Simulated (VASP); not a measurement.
**VSi2: single point with LDA**

Crystal: VSi2.

```xyz
36
Lattice="-2.3046 3.9916 6.4225 4.6092 0.0000 6.4225 4.6092 7.9833 0.0000" Properties=species:S:1:pos:R:3 pbc="T T T"
V     3.4658    1.9463    7.4411
V     1.1515    2.0099    5.3503
V     2.2472   -0.0014    3.1854
V     5.7776    6.0090    7.5345
V     3.4022    5.9820    5.3220
V     4.5986    3.9573    3.2047
V     1.2127    5.9919    7.5199
V     3.4563    5.9641   11.8277
V     0.0404    4.0439    3.1866
V     3.4716    9.9507    7.5223
V     5.8076    9.9723   11.8112
V     2.3312    7.9786    3.1705
Si    2.3541    2.7500    3.2409
Si   -1.2874    3.2431    5.3287
Si    1.2743    3.3569    1.1700
Si    4.5865    9.2890    3.2432
Si    3.5463    0.6863    5.2822
Si    1.0636    0.6206    1.0862
Si    4.5461    6.6228    3.2877
Si    1.0268    7.2636    5.2236
Si    3.4125    7.2896    1.0502
Si    2.3834    5.3224    3.1686
Si    5.7806    4.6309    5.4643
Si    3.4599    4.5385    1.0830
Si    4.5132    6.7186    9.5805
Si    3.4109    3.4615    5.3589
Si    3.4546    7.4375    7.5394
Si    2.2881    5.3563    9.6696
Si    1.1831    4.6198    5.3547
Si    3.5333    4.6685    7.5206
Si    2.3069    2.7044    9.5945
Si    5.7582    7.3325    5.3992
Si    1.1472    3.3854    7.4906
Si    4.6005    9.3572    9.7165
Si    3.4616    8.5859    5.3298
Si    5.7353    8.5690    7.3843
```

```yaml
Program: VASP 6.6.1
Task: single point
Functional: LDA
Potentials_or_basis: VASP PAW LDA potentials, release 64 (V_sv, Si)
Cutoff: 400 eV
k_mesh: 2 × 2 × 1
Occupations: fermi-dirac, width 0.17 eV
Spin: no spin polarisation
```

- Largest force: 1.662 eV/Å

Forces in eV/Å, atoms in the order of the input:
```
V   -0.239  0.663  0.352
V   -0.109 -0.071 -0.217
V    0.711 -0.020  0.660
V   -0.079 -0.209 -0.458
V    0.544  0.163  0.713
V    0.209  0.725  0.822
V   -0.631  0.069 -0.264
V    0.152  0.384 -0.326
V   -0.472 -0.579  0.577
V   -0.212  0.191 -0.283
V   -0.761 -0.292 -0.455
V   -0.632  0.082  0.378
Si  -0.239 -0.735  0.217
Si   1.170  0.540  0.371
Si  -0.727 -0.474 -0.773
Si   0.099  0.095 -0.298
Si  -0.704 -0.222  0.694
Si   0.227 -0.010 -0.167
Si   0.687  0.444 -0.698
Si   0.902  0.189  0.844
Si   0.519  0.240  0.154
Si  -0.811  0.146  0.376
Si  -0.118  0.016 -0.596
Si   0.312  0.638 -0.633
Si   0.618 -0.615  0.370
Si   0.213 -0.860  0.379
Si  -0.139 -0.791 -0.829
Si   0.269 -0.142 -0.519
Si  -0.330  0.376 -0.124
Si  -0.507  0.087 -0.097
Si   0.014 -0.416 -0.237
Si   0.012 -0.363 -0.928
Si   0.004 -0.365 -0.034
Si   0.023 -0.140 -0.508
Si  -0.153  0.273  0.207
Si   0.180  0.981  1.329
```

Levels at points of the mesh, in eV from the Fermi level:
| k point | band 128 | band 129 | band 130 | band 131 | band 132 | band 133 | band 134 | band 135 |
| --- | --- | --- | --- | --- | --- | --- | --- | --- |
| (0.00, 0.00, 0.00) | -0.44 | -0.19 | -0.18 | -0.12 | 0.24 | 0.53 | 0.58 | 0.64 |
| (0.50, 0.00, 0.00) | -0.67 | -0.29 | -0.22 | -0.12 | 0.23 | 0.32 | 0.54 | 0.57 |
| (0.00, 0.50, 0.00) | -0.66 | -0.26 | -0.21 | -0.17 | 0.27 | 0.32 | 0.55 | 0.60 |
| (0.50, 0.50, 0.00) | -0.20 | -0.19 | -0.13 | -0.03 | 0.03 | 0.44 | 0.56 | 0.59 |

It took 17 min on 1 thread of Oxide Virtual Turin-like Processor (shared host), peak memory 0.35 GiB.

Caveat: the k points lie up to 0.72 Å⁻¹ apart, too coarse for converged energies and pressures of a metal; the cell carries a net charge on a neutralising background, which shifts energy and pressure; the cell is charged against a uniform background, so pressure and absolute levels hang on convention; an odd number of electrons without spin polarisation forces a metal; a magnetic or distorted state may lie lower.
